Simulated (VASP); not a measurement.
# Mn (P6_3/mmc) in VASP: notebook, part 2 of 2

VASP 6.6.1. Earlier steps stand in the parts before.

### 4 Single point, PBE (volume scaled by 0.58)

File INCAR:

```
SYSTEM = Mn
PREC = Accurate ; ENCUT = 520
EDIFF = 1E-7 ; ISMEAR = -1
SIGMA = 0.05 ; LREAL = .False.
LASPH = .True. ; NELM = 60
ALGO = Normal ; ISIF = 2
LWAVE = .False. ; LCHARG = .False.
GGA = PE ; NBANDS = 20
```

File KPOINTS:

```
regular mesh
0
Gamma
  17 17 9
  0 0 0
```

File POSCAR:

```
Mn
1.0
    2.0737299657      0.0000000000      0.0000000000
   -1.0368649829      1.7959028309      0.0000000000
    0.0000000000      0.0000000000      3.3346197116
Mn
2
Direct
    0.3333333333      0.6666666667      0.2500000000
    0.6666666667      0.3333333333      0.7500000000
```

Potentials or basis: VASP PAW PBE potentials, release 64 (Mn_pv).

Run with:

```
$ cat potpaw_PBE.64/Mn_pv/POTCAR > POTCAR
$ mpirun -np 1 vasp_std > vasp.out
```

OUTCAR:

```text
SYSTEM = Mn
   PREC = Accurate
   ENCUT = 520
   EDIFF = 1E-7
   ISMEAR = -1
   LREAL = .False.
   LASPH = .True.
   NELM = 60
   ISIF = 2
   GGA = PE

 ion  position               nearest neighbor table
   1  0.333  0.667  0.250-   2 2.05   2 2.05   2 2.05   2 2.05   2 2.05   2 2.05   2 2.92   2 2.92
                             2 2.92   2 2.92   2 2.92   2 2.92
   2  0.667  0.333  0.750-   1 2.05   1 2.05   1 2.05   1 2.05   1 2.05   1 2.05   1 2.92   1 2.92
                             1 2.92   1 2.92   1 2.92   1 2.92

  LATTYP: Found a hexagonal cell.
 ALAT       =     2.0737299657
 C/A-ratio  =     1.6080298625

  Lattice vectors:

 A1 = (   2.0737299657,   0.0000000000,   0.0000000000)
 A2 = (  -1.0368649829,   1.7959028309,   0.0000000000)
 A3 = (   0.0000000000,   0.0000000000,   3.3346197116)

Analysis of symmetry for initial positions (statically):
=====================================================================
 Subroutine PRICEL returns:
 Original cell was already a primitive cell.

 Routine SETGRP: Setting up the symmetry group for a
 hexagonal supercell.

 Subroutine GETGRP returns: Found 24 space group operations
 (whereof 12 operations were pure point group operations)
 out of a pool of 24 trial point group operations.

The static configuration has the point symmetry D_3d.
 The point group associated with its full space group is D_6h.

Analysis of symmetry for dynamics (positions and initial velocities):
=====================================================================
 Subroutine PRICEL returns:
 Original cell was already a primitive cell.

 Routine SETGRP: Setting up the symmetry group for a
 hexagonal supercell.

 Subroutine GETGRP returns: Found 24 space group operations
 (whereof 12 operations were pure point group operations)
 out of a pool of 24 trial point group operations.

The dynamic configuration has the point symmetry D_3d.
 The point group associated with its full space group is D_6h.

 Subroutine INISYM returns: Found 24 space group operations
 (whereof 12 operations are pure point group operations),
 and found     1 'primitive' translations

----------------------------------------------------------------------------------------

                                     Primitive cell

  volume of cell :      12.4188

  direct lattice vectors                    reciprocal lattice vectors
     2.073729966  0.000000000  0.000000000     0.482222862  0.278411499  0.000000000
    -1.036864983  1.795902831  0.000000000     0.000000000  0.556822999  0.000000000
     0.000000000  0.000000000  3.334619712     0.000000000  0.000000000  0.299884271

  length of vectors
     2.073729966  2.073729966  3.334619712     0.556822999  0.556822999  0.299884271

  position of ions in fractional coordinates (direct lattice)
     0.333333333  0.666666667  0.250000000
     0.666666667  0.333333333  0.750000000

  ion indices of the primitive-cell ions
   primitive index   ion index
                 1           1
                 2           2

----------------------------------------------------------------------------------------

 KPOINTS: regular mesh

Automatic generation of k-mesh.
 Grid dimensions read from file:
 generate k-points for:   17   17    9

 Generating k-lattice:

  Cartesian coordinates                     Fractional coordinates (reciprocal lattice)
     0.028366051  0.016377147  0.000000000     0.058823529  0.000000000  0.000000000
     0.000000000  0.032754294  0.000000000     0.000000000  0.058823529  0.000000000
     0.000000000  0.000000000  0.033320475     0.000000000  0.000000000  0.111111111

  Length of vectors
     0.032754294  0.032754294  0.033320475

  Shift w.r.t. Gamma in fractional coordinates (k-lattice)
     0.000000000  0.000000000  0.000000000

 Subroutine IBZKPT returns following result:
 ===========================================

 Found    165 irreducible k-points:

 Following reciprocal coordinates:
            Coordinates               Weight
  0.000000  0.000000  0.000000      1.000000
  0.058824  0.000000  0.000000      6.000000
  0.117647  0.000000  0.000000      6.000000
  0.176471  0.000000  0.000000      6.000000
  0.235294  0.000000  0.000000      6.000000
  0.294118  0.000000  0.000000      6.000000
[... 16 lines left out ...]
  0.411765  0.117647  0.000000     12.000000
  0.176471  0.176471  0.000000      6.000000
 [... further k-points ...]
   k-points           NKPTS =    165   k-points in BZ     NKDIM =    165   number of bands    NBANDS=     20
   number of dos      NEDOS =    301   number of ions     NIONS =      2
   total plane-waves  NPLWV =   7168
   dimension x,y,z NGX =    16 NGY =   16 NGZ =   28
   dimension x,y,z NGXF=    32 NGYF=   32 NGZF=   56
   ions per type =               2
   NGX,Y,Z   is equivalent  to a cutoff of  12.83, 12.83, 13.96 a.u.
   NGXF,Y,Z  is equivalent  to a cutoff of  25.65, 25.65, 27.92 a.u.
 SYSTEM =  Mn
   PREC   = accura    normal or accurate (medium, high low for compatibility)
   ISTART =      0    job   : 0-new  1-cont  2-samecut
   ICHARG =      2    charge: 1-file 2-atom 10-const
   ISPIN  =      1    spin polarized calculation?
   LNONCOLLINEAR =      F non collinear calculations
   LSORBIT =      F    spin-orbit coupling
   LASPH  =      T    aspherical Exc in radial PAW
   ENCUT  =  520.0 eV  38.22 Ry    6.18 a.u.   3.86  3.86  6.20*2*pi/ulx,y,z
   NELM   =     60;   NELMIN=  2; NELMDL= -5     # of ELM steps
   EDIFF  = 0.1E-06   stopping-criterion for ELM
   LREAL  =      F    real-space projection
   EDIFFG = 0.1E-05   stopping-criterion for IOM
   NSW    =      0    number of steps for IOM
   IBRION =     -1    ionic relax: 0-MD 1-quasi-New 2-CG
   NFREE  =      0    steps in history (QN), initial steepest desc. (CG)
   ISIF   =      2    stress and relaxation
   ISYM   =      2    0-nonsym 1-usesym 2-fastsym
   POTIM  = 0.5000    time-step for ionic-motion
   TEBEG  =    0.0;   TEEND  =   0.0 temperature during run
   PSTRESS=    0.0 pullay stress
   NELECT =      26.0000    total number of electrons
   NUPDOWN=      -1.0000    fix difference up-down
   EMIN   =  10.00;   EMAX   =-10.00  energy-range for DOS
   EFERMI =   0.00;   METHOD = LEGACY
   ISMEAR =    -1;   SIGMA  =   0.05  broadening in eV -4-tet -1-fermi 0-gaus
   EFERMI_NEDOS =   21; number of points for ismear=-14 and -15
   IALGO  =     38    algorithm
   IMIX   =      4    mixing-type and parameters
     AMIX     =   0.40;   BMIX     =  1.00
     AMIX_MAG =   1.60;   BMIX_MAG =  1.00
  volume/ion in A,a.u.               =       6.21        41.90
  Fermi-wavevector in a.u.,A,eV,Ry     =   2.094300  3.957653 59.676394  4.386091
  Thomas-Fermi vector in A             =   3.085839
   LORBIT       =      0    0 simple, 1 ext, 2 COOP (PROOUT), +10 PAW based schemes
   GGA     = PE    functional components
   LHFCALC =     F    Hartree Fock is set to
   AEXX    =    0.0000 exact exchange contribution
   IVDW    =     0    specifies the selected vdW correction
   LEPSILON=     F    determine dielectric tensor
   LRPA    =     F    only Hartree local field effects (RPA)
 non-spin polarized calculation
  energy-cutoff  :      520.00
  volume of cell :       12.42
 maximum number of plane-waves:       343
 NGX is ok and might be reduce to    16
   NGX =  7   NGY =  7   NGZ = 13

 number of electron      25.9999998 magnetization

 Free energy of the ion-electron system (eV)
  ---------------------------------------------------
  ext. energy  EPLUGINS =         0.00000000
  ---------------------------------------------------
  free energy    TOTEN  =        -9.26411971 eV

  energy without entropy =       -9.25286751  energy(sigma->0) =       -9.25849361

 E-fermi :  20.4672     XC(G=0): -17.6633

 val. band max:       20.4599340828   @ k =   0.2941   0.1176   0.3333
 cond. band min:      20.4723766658   @ k =   0.3529   0.2353   0.4444
 fundamental gap:      0.0124425829
 Fermi energy:        20.4672258578

 k-point     1 :       0.0000    0.0000    0.0000
  band No.  band energies     occupation
      1     -30.2590      2.00000
      2     -26.7560      2.00000
      3     -26.7560      2.00000
      4     -26.2564      2.00000
      5     -26.2564      2.00000
      6     -26.1900      2.00000
[... 12 lines left out ...]
     19      38.6551      0.00000
[... 513 lines left out ...]
      4     -27.3191      2.00000
      5     -26.7994      2.00000
      6     -26.6525      2.00000
[... 12 lines left out ...]
     19      38.0764      0.00000
     20      42.5784      0.00000

 [... further k-points ...]

------------------------ aborting loop because EDIFF is reached ----------------------------------------

  FORCE on cell =-STRESS in cart. coord.  units (eV):
  Direction    XX          YY          ZZ          XY          YZ          ZX
  --------------------------------------------------------------------------------------
  -------------------------------------------------------------------------------------
  Total       38.3352063     38.3352063     38.4644476     -0.0000000      0.0000000      0.0000000
  in kB     4945.6916506   4945.6916507   4962.3652893     -0.0000001      0.0000000      0.0000000
  external PRESSURE =    4951.2495302 kB  Pullay stress =       0.0000000 kB

 VOLUME and BASIS-vectors are now :
 -----------------------------------------------------------------------------
  energy-cutoff  :      520.00
  volume of cell :       12.42
      direct lattice vectors                 reciprocal lattice vectors
     2.073729966  0.000000000  0.000000000     0.482222862  0.278411499  0.000000000
    -1.036864983  1.795902831  0.000000000     0.000000000  0.556822999  0.000000000
     0.000000000  0.000000000  3.334619712     0.000000000  0.000000000  0.299884271

 POSITION                                       TOTAL-FORCE (eV/Angst)
 -----------------------------------------------------------------------------------
     -0.00000      1.19727      0.83365         0.000000      0.000000      0.000000
      1.03686      0.59863      2.50096        -0.000000     -0.000000      0.000000
 -----------------------------------------------------------------------------------
    total drift:                               -0.000000      0.000000     -0.000000

  FREE ENERGIE OF THE ION-ELECTRON SYSTEM (eV)
  ---------------------------------------------------
  free  energy   TOTEN  =        -9.2641197072 eV

  energy  without entropy=       -9.2528675106  energy(sigma->0) =       -9.25849361
```

OSZICAR:

```text
N       E                     dE             d eps       ncg     rms          rms(c)
DAV:   1     0.223095924054E+03    0.22310E+03   -0.14836E+04  6968   0.202E+03
DAV:   2    -0.323693890731E+01   -0.22633E+03   -0.21734E+03  6616   0.454E+02
DAV:   3    -0.103971720441E+02   -0.71602E+01   -0.71278E+01  7156   0.959E+01
DAV:   4    -0.104433761254E+02   -0.46204E-01   -0.46200E-01  7184   0.756E+00
DAV:   5    -0.104439368446E+02   -0.56072E-03   -0.56072E-03  7216   0.871E-01    0.424E+01
DAV:   6    -0.940568112948E+01    0.10383E+01   -0.17121E+00  7292   0.209E+01    0.171E+01
DAV:   7    -0.927912556731E+01    0.12656E+00   -0.12223E-01  7544   0.465E+00    0.439E+00
DAV:   8    -0.926488462256E+01    0.14241E-01   -0.42128E-02  6784   0.303E+00    0.402E-01
DAV:   9    -0.926420051140E+01    0.68411E-03   -0.10506E-03  7188   0.446E-01    0.765E-02
DAV:  10    -0.926410672116E+01    0.93790E-04   -0.43078E-05  7384   0.869E-02    0.269E-02
DAV:  11    -0.926411788592E+01   -0.11165E-04   -0.81824E-06  6996   0.453E-02    0.452E-03
DAV:  12    -0.926411857515E+01   -0.68923E-06   -0.15750E-07  4732   0.589E-03    0.104E-03
DAV:  13    -0.926411965641E+01   -0.10813E-05   -0.20797E-08  3488   0.205E-03    0.369E-04
DAV:  14    -0.926411970716E+01   -0.50744E-07   -0.44787E-09  3348   0.941E-04
   1 F= -.92641197E+01 E0= -.92584936E+01  d E =-.112522E-01
```

stdout:

```text
POSCAR found type information on POSCAR Mn
 POSCAR found :  1 types and       2 ions
 scaLAPACK will be used
 LDA part: xc-table for (Slater+PW92), standard interpolation
 POSCAR, INCAR and KPOINTS ok, starting setup
 FFT: planning ... GRIDC
 FFT: planning ... GRID_SOFT
 FFT: planning ... GRID
 WAVECAR not read
 entering main loop
```

Wall time 22 s (1 thread of Intel Xeon 6975P-C, shared host); peak memory 0.15 GiB.

Results:

```
Free energy            : -9.2641 eV
Pressure               : 495.1 GPa
Band gap on the k mesh : zero (band 13 reaches 22.73 eV, above the bottom of band 14 at 18.57 eV)
```

Levels at points of the mesh, in eV from the Fermi level:
| k point | band 10 | band 11 | band 12 | band 13 | band 14 | band 15 | band 16 | band 17 |
| --- | --- | --- | --- | --- | --- | --- | --- | --- |
| (0.00, 0.00, 0.00) | -2.44 | -2.32 | -1.32 | -1.32 | -0.28 | -0.28 | 3.15 | 3.15 |

Caveat: the cell differs from its parent crystal (volume scaled by 0.58); the run has no spin polarisation.

### 5 Single point, PBE

This run uses another cell than the first one, of 7.28 Å³/atom, 1.360 times its volume.

File INCAR:

```
SYSTEM = Mn
  PREC = Accurate
  ENCUT = 520
  EDIFF = 1E-6
  ISMEAR = -1
  SIGMA = 0.05
  LREAL = .False.
  LASPH = .True.
  NELM = 60
  ALGO = Normal
  ISIF = 2
  LWAVE = .False.
  LCHARG = .False.
  GGA = PE
  NBANDS = 20
```

KPOINTS is that of step 4.

File POSCAR:

```
Mn
1.0
    2.1844606730      0.0000000000      0.0000000000
   -1.0922303365      1.8917984364      0.0000000000
    0.0000000000      0.0000000000      3.5232477067
Mn
2
Direct
    0.3333333333      0.6666666667      0.2500000000
    0.6666666667      0.3333333333      0.7500000000
```

Potentials or basis: VASP PAW PBE potentials, release 64 (Mn_pv).

Run with:

```
$ cat potpaw_PBE.64/Mn_pv/POTCAR > POTCAR
$ mpirun -np 1 vasp_std > vasp.out
```

OUTCAR:

```text
SYSTEM = Mn
   PREC = Accurate
   ENCUT = 520
   EDIFF = 1E-6
   ISMEAR = -1
   LREAL = .False.
   LASPH = .True.
   NELM = 60
   ISIF = 2
   GGA = PE

 ion  position               nearest neighbor table
   1  0.333  0.667  0.250-   2 2.17   2 2.17   2 2.17   2 2.17   2 2.17   2 2.17   2 3.08   2 3.08
                             2 3.08   2 3.08   2 3.08   2 3.08
   2  0.667  0.333  0.750-   1 2.17   1 2.17   1 2.17   1 2.17   1 2.17   1 2.17   1 3.08   1 3.08
                             1 3.08   1 3.08   1 3.08   1 3.08

  LATTYP: Found a hexagonal cell.
 ALAT       =     2.1844606730
 C/A-ratio  =     1.6128684532

  Lattice vectors:

 A1 = (   2.1844606730,   0.0000000000,   0.0000000000)
 A2 = (  -1.0922303365,   1.8917984364,   0.0000000000)
 A3 = (   0.0000000000,   0.0000000000,   3.5232477067)

Analysis of symmetry for initial positions (statically):
=====================================================================
 Subroutine PRICEL returns:
 Original cell was already a primitive cell.

 Routine SETGRP: Setting up the symmetry group for a
 hexagonal supercell.

 Subroutine GETGRP returns: Found 24 space group operations
 (whereof 12 operations were pure point group operations)
[... 163 lines left out ...]
  energy without entropy =      -14.06660801  energy(sigma->0) =      -14.07393386

 E-fermi :  16.9774     XC(G=0): -16.5377

 val. band max:       16.9763329956   @ k =   0.3529   0.1176   0.2222
 cond. band min:      16.9778686826   @ k =   0.4118   0.0588   0.3333
 fundamental gap:      0.0015356870
 Fermi energy:        16.9774403155

 k-point     1 :       0.0000    0.0000    0.0000
  band No.  band energies     occupation
      1     -32.5729      2.00000
      2     -30.3438      2.00000
      3     -30.3438      2.00000
      4     -30.0200      2.00000
      5     -30.0200      2.00000
      6     -29.9822      2.00000
[... 541 lines left out ...]
     19      31.7248      0.00000
     20      36.3327      0.00000

 [... further k-points ...]

------------------------ aborting loop because EDIFF is reached ----------------------------------------

  FORCE on cell =-STRESS in cart. coord.  units (eV):
  Direction    XX          YY          ZZ          XY          YZ          ZX
  --------------------------------------------------------------------------------------
  -------------------------------------------------------------------------------------
  Total       22.8513990     22.8513990     22.8851022      0.0000000      0.0000000     -0.0000000
  in kB     2514.5547992   2514.5547992   2518.2634809      0.0000000      0.0000000     -0.0000000
  external PRESSURE =    2515.7910264 kB  Pullay stress =       0.0000000 kB

 VOLUME and BASIS-vectors are now :
 -----------------------------------------------------------------------------
  energy-cutoff  :      520.00
  volume of cell :       14.56
      direct lattice vectors                 reciprocal lattice vectors
     2.184460673  0.000000000  0.000000000     0.457778898  0.264298770  0.000000000
    -1.092230336  1.891798436  0.000000000     0.000000000  0.528597540  0.000000000
     0.000000000  0.000000000  3.523247707     0.000000000  0.000000000  0.283829036

 POSITION                                       TOTAL-FORCE (eV/Angst)
 -----------------------------------------------------------------------------------
     -0.00000      1.26120      0.88081        -0.000000      0.000000      0.000000
      1.09223      0.63060      2.64244         0.000000     -0.000000      0.000000
 -----------------------------------------------------------------------------------
    total drift:                               -0.000000      0.000000     -0.000000

  FREE ENERGIE OF THE ION-ELECTRON SYSTEM (eV)
  ---------------------------------------------------
  free  energy   TOTEN  =       -14.0812597109 eV

  energy  without entropy=      -14.0666080072  energy(sigma->0) =      -14.07393386
```

OSZICAR:

```text
N       E                     dE             d eps       ncg     rms          rms(c)
DAV:   1     0.229724668701E+03    0.22972E+03   -0.15183E+04  6912   0.198E+03
DAV:   2    -0.808840237232E+01   -0.23781E+03   -0.22924E+03  6624   0.457E+02
DAV:   3    -0.158859960051E+02   -0.77976E+01   -0.77591E+01  7092   0.982E+01
DAV:   4    -0.159436290573E+02   -0.57633E-01   -0.57629E-01  7208   0.832E+00
DAV:   5    -0.159444764440E+02   -0.84739E-03   -0.84738E-03  7200   0.104E+00    0.318E+01
DAV:   6    -0.141795317353E+02    0.17649E+01   -0.44688E+00  7104   0.321E+01    0.791E+00
DAV:   7    -0.141033827671E+02    0.76149E-01   -0.10208E-01  7184   0.339E+00    0.321E+00
DAV:   8    -0.140823232005E+02    0.21060E-01   -0.23040E-02  6844   0.206E+00    0.362E-01
DAV:   9    -0.140813073931E+02    0.10158E-02   -0.97331E-04  6960   0.425E-01    0.502E-02
DAV:  10    -0.140812520984E+02    0.55295E-04   -0.32868E-05  7240   0.742E-02    0.224E-02
DAV:  11    -0.140812598877E+02   -0.77893E-05   -0.15708E-05  6892   0.609E-02    0.521E-03
DAV:  12    -0.140812597109E+02    0.17679E-06   -0.26390E-07  3492   0.761E-03
   1 F= -.14081260E+02 E0= -.14073934E+02  d E =-.146517E-01
```

stdout:

```text
POSCAR found type information on POSCAR Mn
 POSCAR found :  1 types and       2 ions
 scaLAPACK will be used
 LDA part: xc-table for (Slater+PW92), standard interpolation
 POSCAR, INCAR and KPOINTS ok, starting setup
 FFT: planning ... GRIDC
 FFT: planning ... GRID_SOFT
 FFT: planning ... GRID
 WAVECAR not read
 entering main loop
```

Wall time 21 s (1 thread of Intel Xeon 6975P-C, shared host); peak memory 0.15 GiB.

What came out:

```yaml
Free_energy: -14.0813 eV
Pressure: 251.6 GPa
Band_gap_on_the_k_mesh: zero (band 13 reaches 18.56 eV, above the bottom of band 14 at 15.14 eV)
```

Stress tensor (GPa, compression positive):
```
251.46   0.00   0.00
  0.00 251.46   0.00
  0.00   0.00 251.83
```

Levels at points of the mesh, in eV from the Fermi level:
```csv
k point,band 9,band 10,band 11,band 12,band 13,band 14,band 15,band 16,band 17,band 18
"(0.00, 0.00, 0.00)",-1.81,-1.81,-1.77,-0.94,-0.94,-0.07,-0.07,2.09,2.67,2.67
```

Caveat: the run has no spin polarisation. Spin polarisation is off, so any magnetic state and its effect on volume and gap are missing.
